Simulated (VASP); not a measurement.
Runs of VASP 6.6.1 on W. The structure is that of space group P6_3/mmc (No. 194), or close to it. The cells are those of the table. This isn't the form of W at room conditions, which is bcc.

```csv
cell,gap on the mesh (eV),pressure (GPa)
"a = 2.670, b = 2.670, c = 9.407 Å, angles 90.0, 90.0, 120.0°, 4 atoms",none,47.7
"a = 2.786, b = 2.786, c = 9.817 Å, angles 90.0, 90.0, 120.0°, 4 atoms",none,(a)
"a = 2.710, b = 2.710, c = 9.547 Å, angles 90.0, 90.0, 120.0°, 4 atoms",none,(b)
"a = 2.823, b = 2.823, c = 9.946 Å, angles 90.0, 90.0, 120.0°, 4 atoms",none,-9.9
"a = 2.749, b = 2.749, c = 9.684 Å, angles 90.0, 90.0, 120.0°, 4 atoms",none,13.1
```

Alike in all rows: task single point; level PBE; potentials or basis VASP PAW PBE potentials, release 64 (W_sv); no spin polarisation; k mesh 15 × 15 × 4; cutoff (eV) 520; smearing fermi-dirac 0.1 eV.

Problem. Estimate the missing entries.

Solution. (a) 0.4; (b) 28.7.

Caveats: spin-orbit coupling is left out, which moves the levels of the heavy elements; the stress differs along the axes, from 42 to 51 GPa (at least some runs); the stress differs along the axes, from 25 to 31 GPa (at least some runs); the cell stands under tension (at least some runs); the cell stands under pressure (at least some runs).

A k mesh can miss the band edges, and the runs leave out spin-orbit coupling on W.

A gap of «none» marks levels without a gap at the run's occupations.

Time and hardware: 5 timed runs behind this (PBE single point; inputs of 4 atoms) needed 79 s to 2.4 min of wall time each (median 91 s), on one MPI rank of virtual AMD Turin. Launch command: `mpirun -np 1 vasp_std > vasp.out`. The hosts were shared with other jobs.
